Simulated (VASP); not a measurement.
# AlAs (I-4m2) in VASP: a series of runs

AlAs is run at these levels: PBEsol; tasks: single point.

Everything below comes from runs of VASP 6.6.1. Logs are shortened: lines on timing, memory, paths and dates and some standing lists are left out, and cuts for length are marked.

### Step 1. The cell of the first run

The structure is tetragonal, space group I-4m2 (No. 119). Conventional cell: a = 3.976 Å, b = 3.976 Å, c = 5.736 Å, α = 90.00°, β = 90.00°, γ = 90.00°. Al (site symmetry -4m2) has 4 As at 2.45 Å within 3.2 Å. Within 3.2 Å of As (site symmetry -4m2) lie 4 Al at 2.45 Å.

### Step 2. Single point, PBEsol

The input, INCAR:

```
SYSTEM = AlAs
PREC = Accurate
ENCUT = 500
EDIFF = 1E-6
ISMEAR = 0
SIGMA = 0.02
LREAL = .FALSE.
LASPH = .TRUE.
NELM = 120
ALGO = Normal
ISIF = 2
LWAVE = .FALSE.
LCHARG = .FALSE.
GGA = PS
NBANDS = 11
GGA_COMPAT = .FALSE.
```

The input, KPOINTS:

```
regular mesh
0
G
  6 6 6
  0 0 0
```

The input, POSCAR:

```
AlAs
1.0
    0.0000000000      2.8117784083      2.8680139764
    2.8117784083      0.0000000000      2.8680139764
    2.8117784083      2.8117784083      0.0000000000
Al As
1 1
Direct
    0.0000000000      0.0000000000      0.0000000000
    0.2500000000      0.2500000000      0.2500000000
```

Potentials or basis: VASP PAW PBE potentials, release 64 (Al, As).

Command:

```sh
$ cat potpaw_PBE.64/Al/POTCAR potpaw_PBE.64/As/POTCAR > POTCAR
$ mpirun -np 1 vasp_std > vasp.out
```

OUTCAR:

```text
SYSTEM = AlAs
   PREC = Accurate
   ENCUT = 500
   EDIFF = 1E-6
   ISMEAR = 0
   LREAL = .FALSE.
   LASPH = .TRUE.
   NELM = 120
   ISIF = 2
   GGA = PS

 ion  position               nearest neighbor table
   1  0.000  0.000  0.000-   2 2.45   2 2.45   2 2.45   2 2.45
   2  0.250  0.250  0.250-   1 2.45   1 2.45   1 2.45   1 2.45

  LATTYP: Found a body centered tetragonal cell.
 ALAT       =     3.9764551594
 C/A-ratio  =     1.4424978336

  Lattice vectors:

 A1 = (  -2.8117784083,   0.0000000000,   2.8680139764)
 A2 = (   2.8117784083,   0.0000000000,   2.8680139764)
 A3 = (   0.0000000000,   2.8117784083,  -2.8680139764)

Analysis of symmetry for initial positions (statically):
=====================================================================
 Subroutine PRICEL returns:
 Original cell was already a primitive cell.

 Routine SETGRP: Setting up the symmetry group for a
 body centered tetragonal supercell.

 Subroutine GETGRP returns: Found  8 space group operations
 (whereof  8 operations were pure point group operations)
 out of a pool of 16 trial point group operations.

The static configuration has the point symmetry D_2d.

Analysis of symmetry for dynamics (positions and initial velocities):
=====================================================================
 Subroutine PRICEL returns:
 Original cell was already a primitive cell.

 Routine SETGRP: Setting up the symmetry group for a
 body centered tetragonal supercell.

 Subroutine GETGRP returns: Found  8 space group operations
 (whereof  8 operations were pure point group operations)
 out of a pool of 16 trial point group operations.

The dynamic configuration has the point symmetry D_2d.

 Subroutine INISYM returns: Found  8 space group operations
 (whereof  8 operations are pure point group operations),
 and found     1 'primitive' translations

----------------------------------------------------------------------------------------

                                     Primitive cell

  volume of cell :      45.3496

  direct lattice vectors                    reciprocal lattice vectors
     0.000000000  2.811778408  2.868013976    -0.177823401  0.177823401  0.174336668
     2.811778408  0.000000000  2.868013976     0.177823401 -0.177823401  0.174336668
     2.811778408  2.811778408  0.000000000     0.177823401  0.177823401 -0.174336668

  length of vectors
     4.016416560  4.016416560  3.976455159     0.305999343  0.305999343  0.305999343

  position of ions in fractional coordinates (direct lattice)
     0.000000000  0.000000000  0.000000000
     0.250000000  0.250000000  0.250000000

  ion indices of the primitive-cell ions
   primitive index   ion index
                 1           1
                 2           2

----------------------------------------------------------------------------------------

 KPOINTS: regular mesh

Automatic generation of k-mesh.
 Grid dimensions read from file:
 generate k-points for:    6    6    6

 Generating k-lattice:

  Cartesian coordinates                     Fractional coordinates (reciprocal lattice)
    -0.029637234  0.029637234  0.029056111     0.166666667 -0.000000000  0.000000000
     0.029637234 -0.029637234  0.029056111    -0.000000000  0.166666667  0.000000000
     0.029637234  0.029637234 -0.029056111     0.000000000  0.000000000  0.166666667

  Length of vectors
     0.050999890  0.050999890  0.050999890

  Shift w.r.t. Gamma in fractional coordinates (k-lattice)
     0.000000000  0.000000000  0.000000000

 Subroutine IBZKPT returns following result:
 ===========================================

 Found     30 irreducible k-points:

 Following reciprocal coordinates:
            Coordinates               Weight
  0.000000  0.000000  0.000000      1.000000
  0.166667 -0.000000  0.000000      8.000000
  0.333333  0.000000  0.000000      8.000000
  0.500000 -0.000000  0.000000      4.000000
  0.166667  0.166667  0.000000      2.000000
  0.333333  0.166667  0.000000      8.000000
[... 16 lines left out ...]
  0.333333  0.000000  0.333333      4.000000
  0.500000 -0.000000  0.333333     16.000000
 [... further k-points ...]
   k-points           NKPTS =     30   k-points in BZ     NKDIM =     30   number of bands    NBANDS=     11
   number of dos      NEDOS =    301   number of ions     NIONS =      2
   total plane-waves  NPLWV =  27000
   dimension x,y,z NGX =    30 NGY =   30 NGZ =   30
   dimension x,y,z NGXF=    60 NGYF=   60 NGZF=   60
   ions per type =               1   1
   NGX,Y,Z   is equivalent  to a cutoff of  12.42, 12.42, 12.54 a.u.
   NGXF,Y,Z  is equivalent  to a cutoff of  24.83, 24.83, 25.08 a.u.
 SYSTEM =  AlAs
   PREC   = accura    normal or accurate (medium, high low for compatibility)
   ISTART =      0    job   : 0-new  1-cont  2-samecut
   ICHARG =      2    charge: 1-file 2-atom 10-const
   ISPIN  =      1    spin polarized calculation?
   LNONCOLLINEAR =      F non collinear calculations
   LSORBIT =      F    spin-orbit coupling
   LASPH  =      T    aspherical Exc in radial PAW
   ENCUT  =  500.0 eV  36.75 Ry    6.06 a.u.   7.32  7.32  7.25*2*pi/ulx,y,z
   NELM   =    120;   NELMIN=  2; NELMDL= -5     # of ELM steps
   EDIFF  = 0.1E-05   stopping-criterion for ELM
   LREAL  =      F    real-space projection
   EDIFFG = 0.1E-04   stopping-criterion for IOM
   NSW    =      0    number of steps for IOM
   IBRION =     -1    ionic relax: 0-MD 1-quasi-New 2-CG
   NFREE  =      0    steps in history (QN), initial steepest desc. (CG)
   ISIF   =      2    stress and relaxation
   ISYM   =      2    0-nonsym 1-usesym 2-fastsym
   POTIM  = 0.5000    time-step for ionic-motion
   TEBEG  =    0.0;   TEEND  =   0.0 temperature during run
   PSTRESS=    0.0 pullay stress
   NELECT =       8.0000    total number of electrons
   NUPDOWN=      -1.0000    fix difference up-down
   EMIN   =  10.00;   EMAX   =-10.00  energy-range for DOS
   EFERMI =   0.00;   METHOD = LEGACY
   ISMEAR =     0;   SIGMA  =   0.02  broadening in eV -4-tet -1-fermi 0-gaus
   EFERMI_NEDOS =   21; number of points for ismear=-14 and -15
   IALGO  =     38    algorithm
   IMIX   =      4    mixing-type and parameters
     AMIX     =   0.40;   BMIX     =  1.00
     AMIX_MAG =   1.60;   BMIX_MAG =  1.00
  volume/ion in A,a.u.               =      22.67       153.02
  Fermi-wavevector in a.u.,A,eV,Ry     =   0.918150  1.735052 11.469706  0.843000
  Thomas-Fermi vector in A             =   2.043199
   LORBIT       =      0    0 simple, 1 ext, 2 COOP (PROOUT), +10 PAW based schemes
   GGA     = PS    functional components
   LHFCALC =     F    Hartree Fock is set to
   AEXX    =    0.0000 exact exchange contribution
   IVDW    =     0    specifies the selected vdW correction
   LEPSILON=     F    determine dielectric tensor
   LRPA    =     F    only Hartree local field effects (RPA)
 non-spin polarized calculation
 Gauss-broadening in eV      SIGMA  =   0.02
  energy-cutoff  :      500.00
  volume of cell :       45.35
 maximum number of plane-waves:      1179
 NGX is ok and might be reduce to    30
   NGX = 15   NGY = 15   NGZ = 15

 number of electron       8.0000000 magnetization

 Free energy of the ion-electron system (eV)
  ---------------------------------------------------
  ext. energy  EPLUGINS =         0.00000000
  ---------------------------------------------------
  free energy    TOTEN  =       -10.05031683 eV

  energy without entropy =      -10.05031683  energy(sigma->0) =      -10.05031683

 E-fermi :   3.9787     XC(G=0):  -9.1937

 val. band max:        3.8417932388   @ k =   0.0000   0.0000   0.0000
 cond. band min:       5.0915627399   @ k =   0.5000   0.0000   0.5000
 fundamental gap:      1.2497695011
 Fermi energy:         3.9786953281

 k-point     1 :       0.0000    0.0000    0.0000
  band No.  band energies     occupation
      1      -8.0789      2.00000
      2       3.7417      2.00000
      3       3.8418      2.00000
      4       3.8418      2.00000
      5       5.7833      0.00000
      6       8.0587      0.00000
      7       8.0587      0.00000
      8       8.0883      0.00000
      9      12.5133      0.00000
     10      12.6076      0.00000
     11      12.9781      0.00000

 k-point     2 :       0.1667   -0.0000    0.0000
  band No.  band energies     occupation
      1      -7.8095      2.00000
      2       1.6904      2.00000
      3       3.4961      2.00000
      4       3.5926      2.00000
      5       6.5720      0.00000
      6       8.4917      0.00000
      7       8.5077      0.00000
      8       8.9542      0.00000
      9      11.8667      0.00000
     10      12.0932      0.00000
     11      13.3956      0.00000

 k-point     3 :       0.3333    0.0000    0.0000
  band No.  band energies     occupation
      1      -7.1267      2.00000
      2      -0.7134      2.00000
      3       3.0716      2.00000
      4       3.2150      2.00000
      5       6.1071      0.00000
      6       8.5633      0.00000
      7       8.6926      0.00000
      8      11.1909      0.00000
      9      12.7760      0.00000
     10      12.7766      0.00000
     11      13.0869      0.00000

 k-point     4 :       0.5000   -0.0000    0.0000
  band No.  band energies     occupation
      1      -6.6498      2.00000
      2      -1.7975      2.00000
      3       2.9002      2.00000
      4       3.0635      2.00000
      5       5.8771      0.00000
      6       8.3653      0.00000
      7       8.5171      0.00000
      8      11.3861      0.00000
      9      14.8286      0.00000
     10      15.2208      0.00000
     11      15.4370      0.00000

 k-point     5 :       0.1667    0.1667    0.0000
  band No.  band energies     occupation
      1      -7.7268      2.00000
      2       1.7311      2.00000
      3       3.0719      2.00000
      4       3.0719      2.00000
      5       7.0839      0.00000
      6       7.6776      0.00000
      7       9.3887      0.00000
      8       9.3887      0.00000
      9      10.4646      0.00000
     10      13.4526      0.00000
     11      14.2723      0.00000
[... 211 lines left out ...]
 k-point    21 :      -0.1667    0.3333    0.1667
  band No.  band energies     occupation
      1      -6.5890      2.00000
      2      -0.8518      2.00000
      3       0.9964      2.00000
      4       2.1824      2.00000
      5       7.3813      0.00000
      6       8.2951      0.00000
      7       9.0105      0.00000
      8      11.5820      0.00000
      9      12.9896      0.00000
     10      14.5922      0.00000
     11      16.7067      0.00000

 k-point    22 :      -0.3333    0.5000    0.1667
  band No.  band energies     occupation
      1      -6.0991      2.00000
      2      -1.4534      2.00000
      3       0.8881      2.00000
      4       1.1182      2.00000
      5       6.9978      0.00000
      6       8.0161      0.00000
      7      10.8867      0.00000
      8      11.5643      0.00000
      9      14.2769      0.00000
     10      16.0178      0.00000
     11      16.2527      0.00000

 k-point    23 :       0.3333    0.0000    0.3333
  band No.  band energies     occupation
      1      -6.7722      2.00000
      2      -0.4582      2.00000
      3       1.9535      2.00000
      4       1.9761      2.00000
      5       5.6727      0.00000
      6       6.6923      0.00000
      7      11.7519      0.00000
      8      12.1233      0.00000
      9      12.7936      0.00000
     10      14.6789      0.00000
     11      17.4084      0.00000

 k-point    24 :       0.5000   -0.0000    0.3333
  band No.  band energies     occupation
      1      -6.2585      2.00000
      2      -1.2621      2.00000
      3       0.9705      2.00000
      4       1.8395      2.00000
      5       5.7579      0.00000
      6       7.3947      0.00000
      7      11.6228      0.00000
      8      12.1372      0.00000
      9      14.4632      0.00000
     10      15.4207      0.00000
     11      16.7559      0.00000

 [... further k-points ...]
[... 5 lines left out ...]
  --------------------------------------------------------------------------------------
  -------------------------------------------------------------------------------------
  Total        0.3380326      0.3380326      0.0245951      0.0000000      0.0000000      0.0000000
  in kB       11.9425117     11.9425117      0.8689330      0.0000000      0.0000000      0.0000000
  external PRESSURE =       8.2513188 kB  Pullay stress =       0.0000000 kB

 VOLUME and BASIS-vectors are now :
 -----------------------------------------------------------------------------
  energy-cutoff  :      500.00
  volume of cell :       45.35
      direct lattice vectors                 reciprocal lattice vectors
     0.000000000  2.811778408  2.868013976    -0.177823401  0.177823401  0.174336668
     2.811778408  0.000000000  2.868013976     0.177823401 -0.177823401  0.174336668
     2.811778408  2.811778408  0.000000000     0.177823401  0.177823401 -0.174336668

 POSITION                                       TOTAL-FORCE (eV/Angst)
 -----------------------------------------------------------------------------------
      0.00000      0.00000      0.00000        -0.000000     -0.000000      0.000000
      1.40589      1.40589      1.43401         0.000000      0.000000     -0.000000
 -----------------------------------------------------------------------------------
    total drift:                                0.000000      0.000000     -0.000000

  FREE ENERGIE OF THE ION-ELECTRON SYSTEM (eV)
  ---------------------------------------------------
  free  energy   TOTEN  =       -10.0503168316 eV

  energy  without entropy=      -10.0503168316  energy(sigma->0) =      -10.05031683
```

Run time: 12 s. Hardware: 1 thread of AMD EPYC 7R43 (Zen 3), shared host; peak memory 0.13 GiB.

Results:

```yaml
Free_energy: -10.0503 eV
Pressure: 0.8 GPa
Band_gap_on_the_k_mesh: 1.25 eV, indirect (least direct gap 1.94 eV)
```

Levels at points of the mesh, in eV from the valence-band top:
```tsv
k point	band 1	band 2	band 3	band 4	band 5	band 6	band 7	band 8	band 9
(0.00, 0.00, 0.00)	-11.92	-0.10	0.00	0.00	1.94	4.22	4.22	4.25	8.67
(0.50, 0.00, 0.00)	-10.49	-5.64	-0.94	-0.78	2.04	4.52	4.68	7.54	10.99
(0.50, 0.50, 0.00)	-9.98	-5.56	-2.13	-2.13	1.35	2.30	10.27	10.27	11.52
(0.50, 0.00, 0.50)	-9.92	-5.44	-2.27	-2.26	1.25	2.12	10.03	10.41	11.65
```

Caveat: the PAW data sets were made with another functional, which shifts forces and pressure a little.

### Step 3. Single point, PBEsol

The input, INCAR:

```
ALGO     = Normal         # electronic algorithm
EDIFF    = 1E-6           # SCF threshold, eV
ENCUT    = 500            # plane-wave cutoff, eV
GGA      = PS             # functional
GGA_COMPAT= False        
ISIF     = 2              # what is computed and relaxed
ISMEAR   = 0              # smearing method
LASPH    = True           # aspherical terms in the spheres
LCHARG   = False          # write CHGCAR
LREAL    = False          # projectors in reciprocal space
LWAVE    = False          # write WAVECAR
NBANDS   = 11             # bands
NELM     = 120            # most SCF steps
PREC     = Accurate       # precision mode
SIGMA    = 0.02           # smearing width, eV
```

The input, KPOINTS:

```
k-points
0
Gamma
  6 6 6
```

The input, POSCAR:

```
AlAs
1.0
    0.0000000000      2.7936373974      2.9053828933
    2.7936373974      0.0000000000      2.9053828933
    2.7936373974      2.7936373974      0.0000000000
Al As
1 1
Direct
    0.0000000000      0.0000000000      0.0000000000
    0.2500000000      0.2500000000      0.2500000000
```

Potentials or basis: VASP PAW PBE potentials, release 64 (Al, As).

Command:

```sh
$ cat potpaw_PBE.64/Al/POTCAR potpaw_PBE.64/As/POTCAR > POTCAR
$ mpirun -np 1 vasp_std > vasp.out
```

Wall time 13 s (1 thread of AMD EPYC 7R43 (Zen 3), shared host); peak memory 0.14 GiB.

The run converged. Its results:

| Item | Value |
| --- | --- |
| Free energy | -10.0441 eV |
| Pressure | 0.8 GPa |
| Band gap on the k mesh | 1.18 eV, indirect (least direct gap 1.90 eV) |

Stress tensor (GPa, compression positive):
```
 1.56  0.00  0.00
 0.00  1.56  0.00
 0.00  0.00 -0.74
```

Levels at points of the mesh, in eV from the valence-band top:
```tsv
k point	band 1	band 2	band 3	band 4	band 5	band 6	band 7	band 8
(0.00, 0.00, 0.00)	-11.96	-0.20	0.00	0.00	1.90	4.18	4.18	4.23
(0.50, 0.00, 0.00)	-10.53	-5.67	-1.06	-0.73	1.97	4.44	4.72	7.52
(0.50, 0.50, 0.00)	-10.06	-5.68	-2.08	-2.08	1.38	2.39	10.25	10.25
(0.50, 0.00, 0.50)	-9.93	-5.43	-2.34	-2.34	1.18	2.03	9.77	10.49
```

Caveat: the PAW data sets were made with another functional, which shifts forces and pressure a little. A k mesh can miss the band edges.
